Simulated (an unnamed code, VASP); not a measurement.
## One calculation of AlAs, two programs

```xyz
2
Lattice="0.0000 2.8304 2.8304 2.8304 0.0000 2.8304 2.8304 2.8304 0.0000" Properties=species:S:1:pos:R:3 pbc="T T T"
As    4.2456    4.2456    4.2456
Al    0.0000    0.0000    0.0000
```

Alike in both runs: task single point; functional PBE; k mesh 8 × 8 × 8; occupations gaussian, width 0.023 eV; no spin polarisation.

|  | VASP | unnamed code |
| --- | --- | --- |
| version | VASP 6.6.1 | unnamed code |
| potentials or method | VASP PAW PBE potentials, release 64 (As, Al), cutoff 500 eV | all-electron LAPW, scalar-relativistic |

```csv
,VASP,unnamed code,unnamed code less VASP
gap on the k mesh at the Fermi level (eV),1.43,1.44,+0.008
least direct gap on the mesh (eV),2.06,2.05,-0.008
pressure (GPa),2.8,2.6,-0.20
```

The unnamed code ran all-electron here, and VASP with PAW potentials.

Time and hardware:

|  | VASP | unnamed code |
| --- | --- | --- |
| wall time | not given | 6.2 s |
| run on | 1 core | 1 thread |
| processor | Intel Xeon Platinum 8375C (Ice Lake) | Intel Xeon Platinum 8488C (Sapphire Rapids) |
| launch command | `mpirun -np 1 vasp_std > vasp.out` | `dft run input.yaml --threads 1 --pin off --max-ram 3072MiB --backend cpu --events-out ev --progress --plain --runs-dir out` |

Each run was timed once on a host shared with other jobs, which can slow it. A time includes anything else that the run computed. The unnamed code was a development build. These times show the scale of the cost.
